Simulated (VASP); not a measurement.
# Al3FeCo2 (P-3m1) in VASP: notebook

Runs on Al3FeCo2. Level: PBE. Tasks: single point.

Everything below comes from runs of VASP 6.6.1. Logs are shortened: lines on timing, memory, paths and dates and some standing lists are left out, and cuts for length are marked.

## Step 1: The cell of the first run

The structure is trigonal, space group P-3m1 (No. 164). Conventional cell: a = 3.871 Å, b = 3.871 Å, c = 4.738 Å, α = 90.00°, β = 90.00°, γ = 120.00°. Al (site symmetry -3m) has 6 Co at 2.37 Å and 2 Fe at 2.37 Å and 6 Al at 2.74 Å within 3.1 Å. Al (site symmetry 3m) has 5 Co at 2.37 Å and 3 Fe at 2.37 Å and 6 Al at 2.73 to 2.74 Å within 3.1 Å. Fe (site symmetry -3m) has 8 Al at 2.37 Å and 6 Co at 2.74 Å within 3.1 Å. Within 3.1 Å of Co (site symmetry 3m) lie 8 Al at 2.37 Å and 3 Co at 2.73 Å and 3 Fe at 2.74 Å.

## Step 2: Single point, PBE (10.24 Å³/atom)

Contents of INCAR:

```
SYSTEM = Al3FeCo2
PREC = Accurate
ENCUT = 520
EDIFF = 1E-6
ISMEAR = 0
SIGMA = 0.1
LREAL = .FALSE.
LASPH = .TRUE.
NELM = 100
ALGO = Fast
ISIF = 2
LWAVE = .FALSE.
LCHARG = .FALSE.
GGA = PE
NBANDS = 26
```

Contents of KPOINTS:

```
regular mesh
0
G
  12 12 8
  0 0 0
```

Contents of POSCAR:

```
Al3FeCo2
1.0
    3.8705577966      0.0000000000      0.0000000000
   -1.9352788983      3.3520013787      0.0000000000
    0.0000000000      0.0000000000      4.7378576911
Al Fe Co
3 1 2
Direct
    0.0000000000      0.0000000000      0.0000000000
    0.6666666667      0.3333333333      0.3343905334
    0.3333333333      0.6666666667      0.6656094666
    0.0000000000      0.0000000000      0.5000000000
    0.3333333333      0.6666666667      0.1650865624
    0.6666666667      0.3333333333      0.8349134376
```

Potentials or basis: VASP PAW PBE potentials, release 64 (Al, Fe, Co).

Started as:

```sh
> cat potpaw_PBE.64/Al/POTCAR potpaw_PBE.64/Fe/POTCAR potpaw_PBE.64/Co/POTCAR > POTCAR
> mpirun -np 1 vasp_std > vasp.out
```

OUTCAR:

```text
SYSTEM = Al3FeCo2
   PREC = Accurate
   ENCUT = 520
   EDIFF = 1E-6
   ISMEAR = 0
   LREAL = .FALSE.
   LASPH = .TRUE.
   NELM = 100
   ISIF = 2
   GGA = PE

 ion  position               nearest neighbor table
   1  0.000  0.000  0.000-   5 2.37   6 2.37   6 2.37   5 2.37   6 2.37   5 2.37   4 2.37   4 2.37
                             2 2.74   3 2.74   3 2.74   2 2.74   2 2.74   3 2.74
   2  0.667  0.333  0.334-   6 2.37   4 2.37   4 2.37   4 2.37   6 2.37   5 2.37   5 2.37   5 2.37
                             3 2.73   3 2.73   3 2.73   1 2.74   1 2.74   1 2.74
   3  0.333  0.667  0.666-   5 2.37   4 2.37   4 2.37   4 2.37   5 2.37   6 2.37   6 2.37   6 2.37
                             2 2.73   2 2.73   2 2.73   1 2.74   1 2.74   1 2.74
   4  0.000  0.000  0.500-   2 2.37   3 2.37   2 2.37   3 2.37   2 2.37   3 2.37   1 2.37   1 2.37
                             6 2.74   5 2.74   6 2.74   5 2.74   5 2.74   6 2.74
   5  0.333  0.667  0.165-   3 2.37   1 2.37   1 2.37   1 2.37   3 2.37   2 2.37   2 2.37   2 2.37
                             6 2.73   6 2.73   6 2.73   4 2.74   4 2.74   4 2.74
   6  0.667  0.333  0.835-   2 2.37   1 2.37   1 2.37   1 2.37   2 2.37   3 2.37   3 2.37   3 2.37
                             5 2.73   5 2.73   5 2.73   4 2.74   4 2.74   4 2.74

  LATTYP: Found a hexagonal cell.
 ALAT       =     3.8705577966
 C/A-ratio  =     1.2240762030

  Lattice vectors:

 A1 = (   3.8705577966,   0.0000000000,   0.0000000000)
 A2 = (  -1.9352788983,   3.3520013787,   0.0000000000)
 A3 = (   0.0000000000,   0.0000000000,   4.7378576911)

Analysis of symmetry for initial positions (statically):
=====================================================================
 Subroutine PRICEL returns:
 Original cell was already a primitive cell.

 Routine SETGRP: Setting up the symmetry group for a
 hexagonal supercell.

 Subroutine GETGRP returns: Found 12 space group operations
 (whereof 12 operations were pure point group operations)
 out of a pool of 24 trial point group operations.

The static configuration has the point symmetry D_3d.

Analysis of symmetry for dynamics (positions and initial velocities):
=====================================================================
 Subroutine PRICEL returns:
 Original cell was already a primitive cell.

 Routine SETGRP: Setting up the symmetry group for a
 hexagonal supercell.

 Subroutine GETGRP returns: Found 12 space group operations
 (whereof 12 operations were pure point group operations)
 out of a pool of 24 trial point group operations.

The dynamic configuration has the point symmetry D_3d.

 Subroutine INISYM returns: Found 12 space group operations
 (whereof 12 operations are pure point group operations),
 and found     1 'primitive' translations

----------------------------------------------------------------------------------------

                                     Primitive cell

  volume of cell :      61.4695

  direct lattice vectors                    reciprocal lattice vectors
     3.870557797  0.000000000  0.000000000     0.258360694  0.149164616  0.000000000
    -1.935278898  3.352001379  0.000000000     0.000000000  0.298329233  0.000000000
     0.000000000  0.000000000  4.737857691     0.000000000  0.000000000  0.211065858

  length of vectors
     3.870557797  3.870557797  4.737857691     0.298329233  0.298329233  0.211065858

  position of ions in fractional coordinates (direct lattice)
     0.000000000  0.000000000  0.000000000
     0.666666667  0.333333333  0.334390533
     0.333333333  0.666666667  0.665609467
     0.000000000  0.000000000  0.500000000
     0.333333333  0.666666667  0.165086562
     0.666666667  0.333333333  0.834913438

  ion indices of the primitive-cell ions
   primitive index   ion index
                 1           1
                 2           2
                 3           3
                 4           4
                 5           5
                 6           6

----------------------------------------------------------------------------------------

 KPOINTS: regular mesh

Automatic generation of k-mesh.
 Grid dimensions read from file:
 generate k-points for:   12   12    8

 Generating k-lattice:

  Cartesian coordinates                     Fractional coordinates (reciprocal lattice)
     0.021530058  0.012430385  0.000000000     0.083333333  0.000000000  0.000000000
     0.000000000  0.024860769  0.000000000     0.000000000  0.083333333  0.000000000
     0.000000000  0.000000000  0.026383232     0.000000000  0.000000000  0.125000000

  Length of vectors
     0.024860769  0.024860769  0.026383232

  Shift w.r.t. Gamma in fractional coordinates (k-lattice)
     0.000000000  0.000000000  0.000000000

 Subroutine IBZKPT returns following result:
 ===========================================

 Found    131 irreducible k-points:

 Following reciprocal coordinates:
            Coordinates               Weight
  0.000000  0.000000  0.000000      1.000000
  0.083333 -0.000000  0.000000      6.000000
  0.166667  0.000000  0.000000      6.000000
  0.250000  0.000000  0.000000      6.000000
  0.333333  0.000000  0.000000      6.000000
  0.416667  0.000000  0.000000      6.000000
[... 16 lines left out ...]
  0.166667  0.000000  0.125000      6.000000
  0.000000  0.166667  0.125000      6.000000
 [... further k-points ...]
   k-points           NKPTS =    131   k-points in BZ     NKDIM =    131   number of bands    NBANDS=     26
   number of dos      NEDOS =    301   number of ions     NIONS =      6
   total plane-waves  NPLWV =  32400
   dimension x,y,z NGX =    30 NGY =   30 NGZ =   36
   dimension x,y,z NGXF=    60 NGYF=   60 NGZF=   72
   ions per type =               3   1   2
   NGX,Y,Z   is equivalent  to a cutoff of  12.89, 12.89, 12.63 a.u.
   NGXF,Y,Z  is equivalent  to a cutoff of  25.77, 25.77, 25.26 a.u.
 SYSTEM =  Al3FeCo2
   PREC   = accura    normal or accurate (medium, high low for compatibility)
   ISTART =      0    job   : 0-new  1-cont  2-samecut
   ICHARG =      2    charge: 1-file 2-atom 10-const
   ISPIN  =      1    spin polarized calculation?
   LNONCOLLINEAR =      F non collinear calculations
   LSORBIT =      F    spin-orbit coupling
   LASPH  =      T    aspherical Exc in radial PAW
   ENCUT  =  520.0 eV  38.22 Ry    6.18 a.u.   7.20  7.20  8.81*2*pi/ulx,y,z
   NELM   =    100;   NELMIN=  2; NELMDL= -5     # of ELM steps
   EDIFF  = 0.1E-05   stopping-criterion for ELM
   LREAL  =      F    real-space projection
   EDIFFG = 0.1E-04   stopping-criterion for IOM
   NSW    =      0    number of steps for IOM
   IBRION =     -1    ionic relax: 0-MD 1-quasi-New 2-CG
   NFREE  =      0    steps in history (QN), initial steepest desc. (CG)
   ISIF   =      2    stress and relaxation
   ISYM   =      2    0-nonsym 1-usesym 2-fastsym
   POTIM  = 0.5000    time-step for ionic-motion
   TEBEG  =    0.0;   TEEND  =   0.0 temperature during run
   PSTRESS=    0.0 pullay stress
   NELECT =      35.0000    total number of electrons
   NUPDOWN=      -1.0000    fix difference up-down
   EMIN   =  10.00;   EMAX   =-10.00  energy-range for DOS
   EFERMI =   0.00;   METHOD = LEGACY
   ISMEAR =     0;   SIGMA  =   0.10  broadening in eV -4-tet -1-fermi 0-gaus
   EFERMI_NEDOS =   21; number of points for ismear=-14 and -15
   IALGO  =     68    algorithm
   IMIX   =      4    mixing-type and parameters
     AMIX     =   0.40;   BMIX     =  1.00
     AMIX_MAG =   1.60;   BMIX_MAG =  1.00
  volume/ion in A,a.u.               =      10.24        69.14
  Fermi-wavevector in a.u.,A,eV,Ry     =   1.356889  2.564148 25.050329  1.841147
  Thomas-Fermi vector in A             =   2.483854
   LORBIT       =      0    0 simple, 1 ext, 2 COOP (PROOUT), +10 PAW based schemes
   GGA     = PE    functional components
   LHFCALC =     F    Hartree Fock is set to
   AEXX    =    0.0000 exact exchange contribution
   IVDW    =     0    specifies the selected vdW correction
   LEPSILON=     F    determine dielectric tensor
   LRPA    =     F    only Hartree local field effects (RPA)
 non-spin polarized calculation
 RMM-DIIS sequential band-by-band and
 Gauss-broadening in eV      SIGMA  =   0.10
  energy-cutoff  :      520.00
  volume of cell :       61.47
 maximum number of plane-waves:      1680
 NGX is ok and might be reduce to    30
   NGX = 15   NGY = 15   NGZ = 17

 number of electron      34.9999989 magnetization

 Free energy of the ion-electron system (eV)
  ---------------------------------------------------
  ext. energy  EPLUGINS =         0.00000000
  ---------------------------------------------------
  free energy    TOTEN  =       -36.02602760 eV

  energy without entropy =      -36.01572861  energy(sigma->0) =      -36.02087811

 E-fermi :  11.0912     XC(G=0): -12.8682

 val. band max:       11.0815212638   @ k =   0.0833  -0.0000   0.2500
 cond. band min:      11.0947880834   @ k =   0.1667   0.1667   0.2500
 fundamental gap:      0.0132668196
 Fermi energy:        11.0911715977

 k-point     1 :       0.0000    0.0000    0.0000
  band No.  band energies     occupation
      1      -0.2854      2.00000
      2       5.3567      2.00000
      3       5.3607      2.00000
      4       7.7194      2.00000
      5       7.7194      2.00000
      6       7.8857      2.00000
[... 18 lines left out ...]
     25      18.2777      0.00000
     26      18.2830      0.00000

 k-point     2 :       0.0833   -0.0000    0.0000
  band No.  band energies     occupation
      1      -0.1892      2.00000
      2       5.4062      2.00000
      3       5.4105      2.00000
      4       7.6003      2.00000
      5       7.7523      2.00000
      6       7.7884      2.00000
[... 18 lines left out ...]
     25      18.1366      0.00000
[... 608 lines left out ...]
     25      18.6822      0.00000
     26      18.8778      0.00000

 k-point    24 :       0.0000    0.1667    0.1250
  band No.  band energies     occupation
      1       0.2042      2.00000
      2       4.6402      2.00000
      3       6.1692      2.00000
      4       7.1927      2.00000
      5       7.5447      2.00000
      6       7.6238      2.00000
[... 18 lines left out ...]
     25      17.2017      0.00000
     26      18.1475      0.00000

 [... further k-points ...]

------------------------ aborting loop because EDIFF is reached ----------------------------------------

  FORCE on cell =-STRESS in cart. coord.  units (eV):
  Direction    XX          YY          ZZ          XY          YZ          ZX
  --------------------------------------------------------------------------------------
  -------------------------------------------------------------------------------------
  Total       11.5653868     11.5653868     11.5668930      0.0000000      0.0000000     -0.0000000
  in kB      301.4470147    301.4470147    301.4862727      0.0000000      0.0000000     -0.0000000
  external PRESSURE =     301.4601007 kB  Pullay stress =       0.0000000 kB

 VOLUME and BASIS-vectors are now :
 -----------------------------------------------------------------------------
  energy-cutoff  :      520.00
  volume of cell :       61.47
      direct lattice vectors                 reciprocal lattice vectors
     3.870557797  0.000000000  0.000000000     0.258360694  0.149164616  0.000000000
    -1.935278898  3.352001379  0.000000000     0.000000000  0.298329233  0.000000000
     0.000000000  0.000000000  4.737857691     0.000000000  0.000000000  0.211065858

 POSITION                                       TOTAL-FORCE (eV/Angst)
 -----------------------------------------------------------------------------------
      0.00000      0.00000      0.00000         0.000000      0.000000      0.000000
      1.93528      1.11733      1.58429         0.000000     -0.000000     -0.003613
     -0.00000      2.23467      3.15356        -0.000000      0.000000      0.003613
      0.00000      0.00000      2.36893         0.000000      0.000000      0.000000
     -0.00000      2.23467      0.78216        -0.000000      0.000000     -0.013690
      1.93528      1.11733      3.95570         0.000000     -0.000000      0.013690
 -----------------------------------------------------------------------------------
    total drift:                                0.000000      0.000000      0.000000

  FREE ENERGIE OF THE ION-ELECTRON SYSTEM (eV)
  ---------------------------------------------------
  free  energy   TOTEN  =       -36.0260276007 eV

  energy  without entropy=      -36.0157286098  energy(sigma->0) =      -36.02087811
```

Run time: 8 min. Hardware: 1 thread of Intel Xeon 8259CL, shared host; peak memory 0.34 GiB.

What came out:

| Property | Result |
| --- | --- |
| Free energy | -36.0260 eV |
| Pressure | 30.1 GPa |
| Largest force | 0.014 eV/Å |
| Band gap on the k mesh | zero (an odd number of electrons rules out a gap without spin polarisation) |

Forces in eV/Å, atoms in the order of the input:
```
Al   0.000  0.000  0.000
Al   0.000  0.000 -0.004
Al   0.000  0.000  0.004
Fe   0.000  0.000  0.000
Co   0.000  0.000 -0.014
Co   0.000  0.000  0.014
```

Levels at points of the mesh, in eV from the Fermi level:
```
           k point  band 14  band 15  band 16  band 17  band 18  band 19  band 20  band 21  band 22  band 23
(0.00, 0.00, 0.00)    -0.67    -0.67    -0.25    -0.25    -0.18     3.55     3.55     3.80     3.80     6.15
(0.50, 0.00, 0.00)    -1.31    -1.03    -0.97    -0.74    -0.57     0.52     1.85     2.27     3.64     4.99
(0.00, 0.00, 0.50)    -0.67    -0.67     0.54     0.54     2.99     2.99     3.00     4.63     4.63     4.86
(0.50, 0.00, 0.50)    -1.22    -1.13    -0.76    -0.61    -0.13     1.05     1.94     2.32     4.27     4.76
```

Caveat: the cell stands under pressure; the run has no spin polarisation.

(Part 1 of 2 ends here.)
